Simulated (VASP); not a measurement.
A run of VASP 6.6.1 is set up as follows.

The input INCAR:

```
SYSTEM = In3PN2
  PREC = Accurate
  ENCUT = 600
  EDIFF = 1E-7
  ISMEAR = 0
  SIGMA = 0.15
  LREAL = .False.
  LASPH = .True.
  NELM = 120
  ALGO = Normal
  ISIF = 3
  LWAVE = .False.
  LCHARG = .False.
  GGA = PE
  IBRION = 2
  NSW = 36
  EDIFFG = -0.08
  GGA_COMPAT = .False.
  NELMIN = 4
```

KPOINTS

```
regular mesh
0
Gamma
  3 3 3
  0 0 0
```

File POSCAR:

```
In3PN2
1.0
    2.2059516300     -6.4273358300      0.0000000000
    2.2059516300      6.4273358300      0.0000000000
    0.0000000000      0.0000000000      3.9351386600
In P N
3 1 2
Direct
    0.1702645300      0.8297354700      0.0000000000
    0.8297354700      0.1702645300      0.0000000000
    0.5000000000      0.5000000000      0.0000000000
    0.0000000000      0.0000000000      0.5000000000
    0.6652198600      0.3347801400      0.0000000000
    0.3347801400      0.6652198600      0.0000000000
```

Potentials or basis: VASP PAW PBE potentials, release 64 (In_d, P, N).

Run with:

```bash
$ cat potpaw_PBE.64/In_d/POTCAR potpaw_PBE.64/P/POTCAR potpaw_PBE.64/N/POTCAR > POTCAR
$ mpirun -np 1 vasp_std > vasp.out
```

Question: What does it give for the space group after relaxing (to 0.1 Å)?

Answer: Cmmm (No. 65).

Question: Estimate the relaxed volume.

Answer: 18.79 Å³/atom.

Question: What does it give for the relaxed cell?

Answer: a = 6.966 Å, b = 6.966 Å, c = 3.841 Å, α = 90.00°, β = 90.00°, γ = 142.77°.

Question: Predict the band gap on the k mesh.

Answer: Zero (filled and empty bands touch).

Final structure:
```cif
data_structure
_symmetry_space_group_name_H-M 'P 1'
_symmetry_Int_Tables_number 1
_cell_length_a 6.9662
_cell_length_b 6.9662
_cell_length_c 3.8407
_cell_angle_alpha 90.000
_cell_angle_beta 90.000
_cell_angle_gamma 142.772
_cell_volume 112.76
loop_
_atom_site_label
_atom_site_type_symbol
_atom_site_fract_x
_atom_site_fract_y
_atom_site_fract_z
_atom_site_occupancy
In1 In 0.16693 0.83307 0.00000 1
In2 In 0.83307 0.16693 0.00000 1
In3 In 0.50000 0.50000 0.00000 1
P1 P 0.00000 0.00000 0.50000 1
N1 N 0.66425 0.33575 0.00000 1
N2 N 0.33575 0.66425 0.00000 1
```

Caveat: the k points lie up to 0.55 Å⁻¹ apart in the final cell; semilocal functionals underestimate gaps, and a narrow one can read as zero; spin-orbit coupling is left out, which moves the levels of the heavy elements.

Cost: the PBE cell relaxation behind this (6 atoms in its input) took 11 min of wall time on one MPI rank of Intel Xeon 8259CL. The host was shared with other jobs.
